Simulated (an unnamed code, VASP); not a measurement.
## Ge2F3: VASP beside the unnamed code

```
Ge F
1.0
     2.68797   -4.06558    0.00000
     2.68797    4.06558    0.00000
     0.00000    0.00000    3.47185
Ge F
2 3
Direct
  0.00000 0.50000 0.00000
  0.50000 0.00000 0.00000
  0.65460 0.34540 0.50000
  0.34540 0.65460 0.50000
  0.00000 0.00000 0.50000
```

Alike in both runs: functional PBE; k mesh 4 × 4 × 2; occupations gaussian, width 0.1 eV; no spin polarisation.

The unnamed code relaxed the structure, and its values are those at the end. VASP's run is a single point on that final structure, the one shown.

```csv
,VASP,unnamed code
version,VASP 6.6.1,unnamed code
potentials or method,"VASP PAW PBE potentials, release 64 (Ge_d, F)","scalar-relativistic, plane waves, PAW"
plane-wave cutoff (eV),520,420
valence electrons in the cell,49,49
```

VASP gave:

| Property | Result |
| --- | --- |
| gap on the k mesh at the Fermi level (eV) | none |
| pressure (GPa) | -0.1 |

What did the unnamed code give for the same quantities?

gap on the k mesh at the Fermi level (eV): none; pressure (GPa): 0.1.

A gap of «none» marks a metal or a gap that the smearing closes. The functional is the same, so the differences come from potentials, cutoffs and numerics.

The k mesh is coarse, so the values compare programs but aren't converged.

Run times:

|  | VASP | unnamed code |
| --- | --- | --- |
| wall time | not given | 127 s |
| run on | 1 core | 1 thread |
| processor | Intel Xeon 6975P-C (Granite Rapids) | Arm Neoverse V1 |
| launch command | `mpirun -np 1 vasp_std > vasp.out` | `dft run input.yaml --threads 1 --pin off --max-ram 2560MiB --backend cpu --events-out ev --progress --plain --runs-dir out` |

Each run was timed once on a host shared with other jobs, which can slow it. The unnamed code's time covers its whole relaxation, of 29 steps. The unnamed code was a development build.
